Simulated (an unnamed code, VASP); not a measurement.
Two plane-wave programs on C

```
C
1.0
     0.00000    1.76580    1.76580
     1.76580    0.00000    1.76580
     1.76580    1.76580    0.00000
C
2
Direct
  0.00000 0.00000 0.00000
  0.25000 0.25000 0.25000
```

Alike in both runs: functional LDA; k mesh 10 × 10 × 10; occupations gaussian, width 0.1 eV; no spin polarisation.

The unnamed code relaxed the structure, and its values are those at the end. VASP's run is a single point on that final structure, the one shown.

```csv
,VASP,unnamed code
version,VASP 6.6.1,unnamed code
potentials or method,"VASP PAW LDA potentials, release 64 (C), cutoff 600 eV","scalar-relativistic, plane waves, PAW"
valence electrons in the cell,8,8
```

The unnamed code gave:

* gap on the k mesh at the Fermi level (eV): 4.21
* least direct gap on the mesh (eV): 5.62
* pressure (GPa): -0.1

Which values does VASP return?

gap on the k mesh at the Fermi level (eV): 4.20; least direct gap on the mesh (eV): 5.63; pressure (GPa): 0.9.

LDA's correlation is that of Perdew and Zunger in VASP and of Perdew and Wang (1992) in the unnamed code.

Time and hardware:

- unnamed code: 0.45 s of wall time on 4 threads of an Intel Xeon 6975P-C (Granite Rapids), started by `dft run input.yaml --threads 4 --pin off --max-ram 10240MiB --backend cpu --events-out ev --progress --plain --runs-dir out`.

Each time is that of a single run on a shared host, so it is rough. The unnamed code's time covers its whole relaxation, of 4 steps. The unnamed code was a development build. These times show the scale of the cost.
